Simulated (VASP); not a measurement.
Cd3SiTe: single point with LDA

The system is Cd3SiTe.

```
Si Te Cd
1.0
     6.09936    0.00000    0.00000
     0.00000    6.09936    0.00000
     0.00000    0.00000    6.09936
Si Te Cd
1 1 3
Cartesian
  0.0000 0.0000 0.0000
  3.0497 3.0497 3.0497
  3.0497 3.0497 0.0000
  3.0497 0.0000 3.0497
  0.0000 3.0497 3.0497
```

- Program: VASP 6.6.1
- Task: single point
- Functional: LDA
- Potentials or basis: VASP PAW LDA potentials, release 64 (Si, Te, Cd)
- Cutoff: 500 eV
- k mesh: 4 × 4 × 4
- Occupations: gaussian, width 0.05 eV
- Spin: no spin polarisation

The pressure is -4.2 GPa. The band gap on the k mesh is zero (bands 23 and 24 overlap by 0.16 eV).

Levels at points of the mesh, in eV from the Fermi level:
```csv
k point,band 21,band 22,band 23,band 24,band 25,band 26
"(0.00, 0.00, 0.00)",-2.05,-1.59,-1.59,0.09,0.09,0.09
"(0.50, 0.00, 0.00)",-2.43,-1.48,0.03,0.03,0.97,1.62
"(0.50, 0.50, 0.00)",-1.77,-0.08,-0.08,0.28,0.91,2.01
"(0.50, 0.50, 0.50)",-0.84,-0.84,-0.84,1.78,1.78,1.78
```

It took 63 s on 1 thread of Intel Xeon 8481C, on a shared host, peak memory 0.29 GiB.

Caveat: the cell stands under tension; semilocal functionals underestimate gaps, and a narrow one can read as zero; spin-orbit coupling is left out, which moves the levels of the heavy elements.
